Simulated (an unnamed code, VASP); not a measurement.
Two plane-wave programs on Zr

```
CELL_PARAMETERS angstrom
0.00000 2.25500 2.39030
2.25500 0.00000 2.39030
2.25500 2.25500 0.00000
ATOMIC_POSITIONS crystal
Zr 0.00000 0.00000 0.00000
```

Change from the starting cell: strain +0.0600 x Voigt [0, 0, 1, 0, 0, 0], atoms carried along.

Alike in both runs: task single point; functional r2SCAN; k mesh 18 × 18 × 18; occupations gaussian, width 0.15 eV; no spin polarisation.

|  | VASP | unnamed code |
| --- | --- | --- |
| version | VASP 6.6.1 | unnamed code |
| potentials or method | VASP PAW PBE potentials, release 64 (Zr_sv) | scalar-relativistic, plane waves, PAW |
| plane-wave cutoff (eV) | 520 | 500 |
| valence electrons in the cell | 12 | 12 |

|  | VASP | unnamed code | unnamed code less VASP |
| --- | --- | --- | --- |
| gap on the k mesh at the Fermi level (eV) | none | none | - |
| pressure (GPa) | -3.5 | -3.5 | -0.01 |
| traceless stress, the component that is largest in VASP (GPa) | -1.36 | -1.35 | +0.008 |

VASP's potentials were made for PBE, not for r2SCAN. A gap of «none» marks a metal or a gap that the smearing closes.
